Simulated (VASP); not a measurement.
# ZnCd3O4 in VASP: notebook

The runs below take ZnCd3O4 through single point, with PBE.

Program: VASP 6.6.1. These are calculated values, not measurements. Logs are shortened: lines on timing, memory, paths and dates and some standing lists are left out, and cuts for length are marked.

### Step 1. The cell of the first run

It takes space group P-43m (No. 215, cubic). Conventional cell: a = 4.999 Å, b = 4.999 Å, c = 4.999 Å, α = 90.00°, β = 90.00°, γ = 90.00°. Within 2.7 Å of Zn (site symmetry -43m) lie 4 O at 2.01 Å. Within 2.9 Å of Cd (site symmetry -42m) lie 4 O at 2.22 Å. O (site symmetry 3m) has 1 Zn at 2.01 Å and 3 Cd at 2.22 Å within 2.7 Å.

### Step 2. Single point, PBE, collinear spin, ferromagnetic start

INCAR reads:

```
SYSTEM = ZnCd3O4
ALGO = Normal ; EDIFF = 1E-6
ENCUT = 700 ; GGA = PE
GGA_COMPAT = .False. ; ISIF = 2
ISMEAR = 0 ; ISPIN = 2
LASPH = .True. ; LCHARG = .False.
LORBIT = 11 ; LREAL = .False.
LWAVE = .False. ; MAGMOM = 0 0 0 0 1 1 1 1
NBANDS = 62 ; NELM = 200
PREC = Accurate ; SIGMA = 0.1
```

KPOINTS reads:

```
k-points
0
Gamma
  4 4 4
  0 0 0
```

POSCAR reads:

```
ZnCd3O4
1.0
    4.9987277000      0.0000000000      0.0000000000
    0.0000000000      4.9987277000      0.0000000000
    0.0000000000      0.0000000000      4.9987277000
Zn Cd O
1 3 4
Direct
    0.0000000000      0.0000000000      0.0000000000
    0.0000000000      0.5000000000      0.5000000000
    0.5000000000      0.0000000000      0.5000000000
    0.5000000000      0.5000000000      0.0000000000
    0.7678240000      0.7678240000      0.2321760000
    0.7678240000      0.2321760000      0.7678240000
    0.2321760000      0.7678240000      0.7678240000
    0.2321760000      0.2321760000      0.2321760000
```

Potentials or basis: VASP PAW PBE potentials, release 64 (Zn, Cd_sv_GW, O).

Launch:

```bash
$ cat potpaw_PBE.64/Zn/POTCAR potpaw_PBE.64/Cd_sv_GW/POTCAR potpaw_PBE.64/O/POTCAR > POTCAR
$ mpirun -np 1 vasp_std > vasp.out
```

OUTCAR:

```text
SYSTEM = ZnCd3O4
   EDIFF = 1E-6
   ENCUT = 700
   GGA = PE
   ISIF = 2
   ISMEAR = 0
   ISPIN = 2
   LASPH = .True.
   LORBIT = 11
   LREAL = .False.
   NELM = 200
   PREC = Accurate

 ion  position               nearest neighbor table
   1  0.000  0.000  0.000-   5 2.01   6 2.01   7 2.01   8 2.01
   2  0.000  0.500  0.500-   5 2.22   6 2.22   7 2.22   8 2.22
   3  0.500  0.000  0.500-   5 2.22   6 2.22   7 2.22   8 2.22
   4  0.500  0.500  0.000-   5 2.22   6 2.22   7 2.22   8 2.22
   5  0.768  0.768  0.232-   1 2.01   2 2.22   3 2.22   4 2.22
   6  0.768  0.232  0.768-   1 2.01   2 2.22   3 2.22   4 2.22
   7  0.232  0.768  0.768-   1 2.01   2 2.22   3 2.22   4 2.22
   8  0.232  0.232  0.232-   1 2.01   2 2.22   3 2.22   4 2.22

  LATTYP: Found a simple cubic cell.
 ALAT       =     4.9987277000

  Lattice vectors:

 A1 = (   4.9987277000,   0.0000000000,   0.0000000000)
 A2 = (   0.0000000000,   4.9987277000,   0.0000000000)
 A3 = (   0.0000000000,   0.0000000000,   4.9987277000)

Analysis of symmetry for initial positions (statically):
=====================================================================
 Subroutine PRICEL returns:
 Original cell was already a primitive cell.

 Routine SETGRP: Setting up the symmetry group for a
 simple cubic supercell.

 Subroutine GETGRP returns: Found 24 space group operations
 (whereof 24 operations were pure point group operations)
 out of a pool of 48 trial point group operations.

The static configuration has the point symmetry T_d .

Analysis of symmetry for dynamics (positions and initial velocities):
=====================================================================
 Subroutine PRICEL returns:
 Original cell was already a primitive cell.

 Routine SETGRP: Setting up the symmetry group for a
 simple cubic supercell.

 Subroutine GETGRP returns: Found 24 space group operations
 (whereof 24 operations were pure point group operations)
 out of a pool of 48 trial point group operations.

The dynamic configuration has the point symmetry T_d .

Analysis of structural, dynamic, and magnetic symmetry:
=====================================================================
 Subroutine PRICEL returns:
 Original cell was already a primitive cell.

 Routine SETGRP: Setting up the symmetry group for a
 simple cubic supercell.

 Subroutine GETGRP returns: Found 24 space group operations
 (whereof 24 operations were pure point group operations)
[... 146 lines left out ...]
  free energy    TOTEN  =       -32.23297057 eV

  energy without entropy =      -32.23000950  energy(sigma->0) =      -32.23149004

 E-fermi :   2.1927     XC(G=0): -10.3282

 val. band max:        2.1550899256   @ k =   0.0000   0.0000   0.0000
 cond. band min:       3.4204130506   @ k =   0.2500   0.0000   0.0000
 fundamental gap:      1.2653231250
 Fermi energy:         2.1927368245

 spin component 1

 k-point     1 :       0.0000    0.0000    0.0000
  band No.  band energies     occupation
      1     -98.1188      1.00000
      2     -98.1184      1.00000
      3     -98.1184      1.00000
      4     -59.2430      1.00000
      5     -59.2430      1.00000
      6     -59.2430      1.00000
[... 619 lines left out ...]
     59      14.1754      0.00000
     60      14.1754      0.00000
 Fermi energy:         2.1927368245

 spin component 2

 k-point     1 :       0.0000    0.0000    0.0000
  band No.  band energies     occupation
      1     -98.1188      1.00000
      2     -98.1184      1.00000
      3     -98.1184      1.00000
      4     -59.2430      1.00000
      5     -59.2430      1.00000
      6     -59.2430      1.00000
[... 619 lines left out ...]
     59      14.1753      0.00000
     60      14.1754      0.00000
 [bands above 60 left out]

------------------------ aborting loop because EDIFF is reached ----------------------------------------

  FORCE on cell =-STRESS in cart. coord.  units (eV):
  Direction    XX          YY          ZZ          XY          YZ          ZX
  --------------------------------------------------------------------------------------
  -------------------------------------------------------------------------------------
  Total        0.0865399      0.0865399      0.0865399      0.0000000     -0.0000000      0.0000000
  in kB        1.1100652      1.1100652      1.1100652      0.0000000     -0.0000000      0.0000000
  external PRESSURE =       1.1100652 kB  Pullay stress =       0.0000000 kB

 VOLUME and BASIS-vectors are now :
 -----------------------------------------------------------------------------
  energy-cutoff  :      700.00
  volume of cell :      124.90
      direct lattice vectors                 reciprocal lattice vectors
     4.998727700  0.000000000  0.000000000     0.200050905  0.000000000  0.000000000
     0.000000000  4.998727700  0.000000000     0.000000000  0.200050905  0.000000000
     0.000000000  0.000000000  4.998727700     0.000000000  0.000000000  0.200050905

 POSITION                                       TOTAL-FORCE (eV/Angst)
 -----------------------------------------------------------------------------------
      0.00000      0.00000      0.00000         0.000000     -0.000000      0.000000
      0.00000      2.49936      2.49936         0.000000      0.000000     -0.000000
      2.49936      0.00000      2.49936         0.000000      0.000000      0.000000
      2.49936      2.49936      0.00000         0.000000      0.000000     -0.000000
      3.83814      3.83814      1.16058        -0.027542     -0.027542      0.027542
      3.83814      1.16058      3.83814        -0.027542      0.027542     -0.027542
      1.16058      3.83814      3.83814         0.027542     -0.027542     -0.027542
      1.16058      1.16058      1.16058         0.027542      0.027542      0.027542
 -----------------------------------------------------------------------------------
    total drift:                                0.000000      0.000000      0.000000

  FREE ENERGIE OF THE ION-ELECTRON SYSTEM (eV)
  ---------------------------------------------------
  free  energy   TOTEN  =       -32.2329705744 eV

  energy  without entropy=      -32.2300094994  energy(sigma->0) =      -32.23149004

 total charge

# of ion       s       p       d       f       tot
--------------------------------------------------
    1        0.444   0.437   9.878   0.000  10.760
    2        2.226   6.179   9.236   0.012  17.654
    3        2.226   6.179   9.236   0.012  17.654
    4        2.226   6.179   9.236   0.012  17.654
    5        1.557   3.377   0.000   0.000   4.934
    6        1.557   3.377   0.000   0.000   4.934
    7        1.557   3.377   0.000   0.000   4.934
    8        1.557   3.377   0.000   0.000   4.934
--------------------------------------------------
tot         13.349  32.482  37.587   0.037  83.455

 magnetization (x)

# of ion       s       p       d       f       tot
--------------------------------------------------
    1       -0.000  -0.000   0.000   0.000   0.000
    2       -0.000  -0.000   0.000   0.000  -0.000
    3       -0.000  -0.000   0.000   0.000  -0.000
    4       -0.000  -0.000   0.000   0.000  -0.000
    5        0.000   0.000   0.000   0.000   0.000
    6        0.000   0.000   0.000   0.000   0.000
    7        0.000   0.000   0.000   0.000   0.000
    8        0.000   0.000   0.000   0.000   0.000
--------------------------------------------------
tot          0.000   0.000   0.000   0.000   0.000
```

It took 5.4 min on 1 thread of Intel Xeon 6975P-C (Granite Rapids), shared host; peak memory 0.51 GiB.

What came out:

- Free energy: -32.2330 eV
- Pressure: 0.1 GPa
- Largest force: 0.048 eV/Å
- Band gap on the k mesh: zero (filled and empty bands touch)
- Net moment: 0.00 μB per cell
- Valence electrons inside the program's atomic spheres: Zn 10.76; Cd 17.65; O 4.93

Forces in eV/Å, atoms in the order of the input:
```
Zn   0.000  0.000  0.000
Cd   0.000  0.000  0.000
Cd   0.000  0.000  0.000
Cd   0.000  0.000  0.000
O   -0.028 -0.028  0.028
O   -0.028  0.028 -0.028
O    0.028 -0.028 -0.028
O    0.028  0.028  0.028
```

Levels at points of the mesh, in eV from the Fermi level:
Spin up:
```tsv
k point	band 45	band 46	band 47	band 48	band 49	band 50	band 51	band 52
(0.00, 0.00, 0.00)	-1.74	-0.18	-0.04	-0.04	-0.04	4.94	4.94	4.94
(0.50, 0.00, 0.00)	-0.94	-0.94	-0.68	-0.68	2.64	2.87	6.58	6.58
(0.50, 0.50, 0.00)	-0.79	-0.72	-0.72	-0.42	3.82	4.42	4.42	5.35
(0.50, 0.50, 0.50)	-0.73	-0.73	-0.46	-0.46	3.98	4.28	4.28	4.28
```
Spin down:
```csv
k point,band 46,band 47,band 48,band 49,band 50,band 51
"(0.00, 0.00, 0.00)",-0.18,-0.04,-0.04,-0.04,4.94,4.94
"(0.50, 0.00, 0.00)",-0.94,-0.68,-0.68,2.64,2.87,6.58
"(0.50, 0.50, 0.00)",-0.72,-0.72,-0.42,3.82,4.42,4.42
"(0.50, 0.50, 0.50)",-0.73,-0.46,-0.46,3.98,4.28,4.28
```

Caveat: semilocal functionals underestimate gaps, and a narrow one can read as zero.

### Step 3. Single point, PBE

INCAR reads:

```
SYSTEM = ZnCd3O4
  PREC = Accurate
  ENCUT = 700
  EDIFF = 1E-6
  ISMEAR = 0
  SIGMA = 0.2
  LREAL = .FALSE.
  LASPH = .TRUE.
  NELM = 120
  ALGO = Normal
  ISIF = 2
  LWAVE = .FALSE.
  LCHARG = .FALSE.
  GGA = PE
  NBANDS = 58
  GGA_COMPAT = .FALSE.
```

KPOINTS reads:

```
Automatic mesh
0
G
  4 4 4
  0 0 0
```

POSCAR reads:

```
ZnCd3O4
1.0
    4.9841706264     -0.0012568419      0.0012605365
   -0.0010198396      5.0292785148      0.0042987456
    0.0012662991      0.0048998233      4.9841155415
Zn Cd O
1 3 4
Direct
    0.0000489223     -0.0000572235      0.0000191004
    0.0003996683      0.5000719799      0.4999766010
    0.5001937840      0.0000729246      0.4998986605
    0.5002099281      0.5000320197     -0.0001217245
    0.7676165166      0.7675098894      0.2323102648
    0.7676721421      0.2323841195      0.7678743453
    0.2319635731      0.7677043660      0.7679484720
    0.2318954655      0.2322819243      0.2320942803
```

Potentials or basis: VASP PAW PBE potentials, release 64 (Zn, Cd_sv_GW, O).

Launch:

```bash
$ cat potpaw_PBE.64/Zn/POTCAR potpaw_PBE.64/Cd_sv_GW/POTCAR potpaw_PBE.64/O/POTCAR > POTCAR
$ mpirun -np 1 vasp_std > vasp.out
```

Wall time 12 min (1 thread of AMD EPYC 7R43 (Zen 3), shared host); peak memory 0.53 GiB.

The run converged. Its results:

| Quantity | Value |
| --- | --- |
| Free energy | -32.2364 eV |
| Pressure | 0.1 GPa |
| Largest force | 0.044 eV/Å |
| Band gap on the k mesh | zero (filled and empty bands touch) |

Forces on the atoms (eV/Å):
```
Zn   0.000  0.003 -0.002
Cd   0.001 -0.001  0.000
Cd   0.002  0.003  0.001
Cd   0.001  0.001  0.001
O   -0.026 -0.027  0.024
O   -0.026  0.022 -0.025
O    0.024 -0.027 -0.025
O    0.025  0.025  0.026
```

Stress tensor (GPa, compression positive):
```
 0.15  0.02 -0.03
 0.02 -0.05 -0.07
-0.03 -0.07  0.15
```

Levels at points of the mesh, in eV from the Fermi level:
```csv
k point,band 46,band 47,band 48,band 49,band 50,band 51
"(0.00, 0.00, 0.00)",-0.28,-0.15,-0.13,-0.13,4.84,4.84
"(0.50, 0.00, 0.00)",-1.04,-0.79,-0.78,2.56,2.78,6.49
"(0.00, 0.50, 0.00)",-1.03,-0.77,-0.77,2.52,2.75,6.47
"(0.50, 0.50, 0.00)",-0.82,-0.82,-0.52,3.71,4.31,4.32
"(0.00, 0.00, 0.50)",-1.04,-0.79,-0.78,2.56,2.78,6.49
"(0.50, 0.00, 0.50)",-0.80,-0.80,-0.51,3.74,4.33,4.33
"(0.00, 0.50, 0.50)",-0.83,-0.82,-0.52,3.71,4.31,4.32
"(0.50, 0.50, 0.50)",-0.82,-0.57,-0.55,3.88,4.18,4.18
```

Caveat: semilocal functionals underestimate gaps, and a narrow one can read as zero.

The gap in the log of VASP goes by the Fermi energy; the results here count the filled bands.